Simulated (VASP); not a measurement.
Here is a VASP 6.6.1 calculation.

Contents of INCAR:

```
SYSTEM = Mo2N
ALGO     = Normal         ! electronic algorithm
DIPOL    = 0.5 0.5 0.403
EDIFF    = 1E-6           ! SCF threshold, eV
ENCUT    = 520            ! plane-wave cutoff, eV
GGA      = PE             ! functional
GGA_COMPAT= .FALSE.      
IDIPOL   = 3            
ISIF     = 2              ! what is computed and relaxed
ISMEAR   = 0              ! smearing method
IVDW     = 12             ! dispersion correction
LASPH    = .TRUE.         ! aspherical terms in the spheres
LCHARG   = .FALSE.        ! write CHGCAR
LDIPOL   = .TRUE.       
LREAL    = .FALSE.        ! projectors in reciprocal space
LWAVE    = .FALSE.        ! write WAVECAR
NBANDS   = 42             ! bands
NELM     = 120            ! most SCF steps
NELMDL   = -8           
PREC     = Accurate       ! precision mode
SIGMA    = 0.1            ! smearing width, eV
```

Contents of KPOINTS:

```
k-points
0
G
  12 12 1
  0 0 0
```

File POSCAR:

```
Mo2N
1.0
    2.7716718096      0.0000000000      0.0000000000
   -1.3858359048      2.4003381981      0.0000000000
    0.0000000000      0.0000000000     23.1417472120
Mo N
4 2
Direct
    0.3333333333      0.6666666667      0.3163492168
    0.6666666667      0.3333333333      0.1944537704
    0.5000000000      1.3333333333      0.6110924591
    0.8333333333      1.0000000000      0.4891970128
    0.0000000000      0.0000000000      0.2554014936
    0.1666666667      0.6666666667      0.5501447359
```

Potentials or basis: VASP PAW PBE potentials, release 64 (Mo_sv, N).

Launch:

```console
$ cat potpaw_PBE.64/Mo_sv/POTCAR potpaw_PBE.64/N/POTCAR > POTCAR
$ mpirun -np 1 vasp_std > vasp.out
```

Q: What does it give for the dispersion energy per atom?

A: -0.390 eV.

Q: Estimate the band gap on the k mesh.

A: Zero (bands 33 and 34 overlap by 1.62 eV).

Q: What does it give for the largest force?

A: 0.926 eV/Å.

Forces on the atoms (eV/Å):
```
Mo  -0.038 -0.011  0.925
Mo   0.001  0.000 -0.003
Mo  -0.001  0.000  0.003
Mo   0.038  0.011 -0.925
N    0.005 -0.007  0.029
N   -0.005  0.007 -0.029
```

Caveat: the cell differs from its parent crystal (layers slid over each other).

Time and hardware: the PBE+D3(BJ) single point behind this (6 atoms in its input) needed 15 min on one MPI rank of virtual AMD Turin. The host was shared with other jobs, which can slow a run.
